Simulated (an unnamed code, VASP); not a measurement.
# Cd3F in VASP and in the unnamed code

```
Cd F
1.0
     3.13545    1.81025    5.27659
    -3.13545    1.81025    5.27659
     0.00000   -3.62050    5.27659
Cd F
6 2
Direct
  0.17750 0.32250 0.75000
  0.75000 0.17750 0.32250
  0.32250 0.75000 0.17750
  0.82250 0.67750 0.25000
  0.25000 0.82250 0.67750
  0.67750 0.25000 0.82250
  0.50000 0.50000 0.50000
  0.00000 0.00000 0.00000
```

Alike in both runs: task single point; functional PBE; k mesh 6 × 6 × 6; occupations gaussian, width 0.1 eV; collinear spin.

|  | VASP | unnamed code |
| --- | --- | --- |
| version | VASP 6.6.1 | unnamed code |
| potentials or method | VASP PAW PBE potentials, release 64 (Cd, F) | scalar-relativistic, plane waves, PAW |
| plane-wave cutoff (eV) | 600 | 420 |
| valence electrons in the cell | 86 | 134 |

|  | VASP | unnamed code | unnamed code less VASP |
| --- | --- | --- | --- |
| gap on the k mesh at the Fermi level (eV) | none | none | - |
| pressure (GPa) | 9.5 | 9.2 | -0.32 |
| traceless stress, the component that is largest in VASP (GPa) | -0.47 | -0.47 | -0.006 |
| rms of the force components (eV/Å) | 0.427 | 0.417 | -0.0104 |
| net moment per atom (μB) | 0.00 | 0.00 | 0.000 |

Atom by atom the forces differ by 0.010 eV/Å (rms over components). A gap of «none» marks a metal or a gap that the smearing closes. With one functional, cell and mesh, what is left measures potentials, basis and numerics. VASP's potentials hold 86 valence electrons a cell and the unnamed code's 134, so a difference there can come from the potentials and not from the codes. The unnamed code's warnings: seeded moment not kept.

Run times:

|  | VASP | unnamed code |
| --- | --- | --- |
| wall time | not given | 86 s |
| run on | 4 cores (one MPI rank each) | 1 thread |
| processor | Intel Xeon Platinum 8259CL (Skylake/Cascade Lake) | Arm Neoverse V2 |
| launch command | `mpirun -np 4 vasp_std > vasp.out` | `dft run input.yaml --threads 1 --pin off --max-ram 2560MiB --backend cpu --events-out ev --progress --plain --runs-dir out` |

Each time is that of a single run on a host shared with other jobs, which can slow it. A run may also have computed things that aren't shown. The unnamed code was a development build. These times show the scale of the cost.
